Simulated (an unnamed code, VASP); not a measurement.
## One calculation of SrPb2, two programs

```xyz
3
Lattice="-2.0440 2.0440 6.1997 2.0440 -2.0440 6.1997 2.0440 2.0440 -6.1997" Properties=species:S:1:pos:R:3 pbc="T T T"
Sr    0.0000    0.0000    0.0000
Pb    0.0000    0.0000    3.9105
Pb    0.0000    0.0000    8.4888
```

Alike in both runs: functional PBE; k mesh 6 × 6 × 6; occupations gaussian, width 0.1 eV; no spin polarisation.

The unnamed code relaxed the structure, and its values are those at the end. VASP's run is a single point on that final structure, the one shown.

```csv
,VASP,unnamed code
version,VASP 6.6.1,unnamed code
potentials or method,"VASP PAW PBE potentials, release 64 (Sr_sv, Pb_d)","scalar-relativistic, plane waves, PAW"
plane-wave cutoff (eV),520,420
valence electrons in the cell,38,38
```

The unnamed code gave:

| Item | Value |
| --- | --- |
| gap on the k mesh at the Fermi level (eV) | none |
| pressure (GPa) | 0.0 |
| rms of the force components (eV/Å) | 0.004 |

Question: Estimate VASP's values.

Answer: gap on the k mesh at the Fermi level (eV): none; pressure (GPa): 0.0; rms of the force components (eV/Å): 0.003.

A gap of «none» marks a metal or a gap that the smearing closes.

The k mesh is coarse, so the values compare programs but aren't converged. Spin-orbit coupling is off throughout.

Run times:

|  | unnamed code | VASP |
| --- | --- | --- |
| wall time | 31 s | not given |
| run on | 1 thread | 1 core |
| processor | Intel Xeon Platinum 8259CL (Skylake/Cascade Lake) | Intel Xeon 8259CL |
| launch command | `dft run input.yaml --threads 1 --pin off --max-ram 2560MiB --backend cpu --events-out ev --progress --plain --runs-dir out` | `mpirun -np 1 vasp_std > vasp.out` |

Each time is that of a single run on a host shared with other jobs, which can slow it. The unnamed code's time covers its whole relaxation, of 5 steps. The unnamed code was a development build.
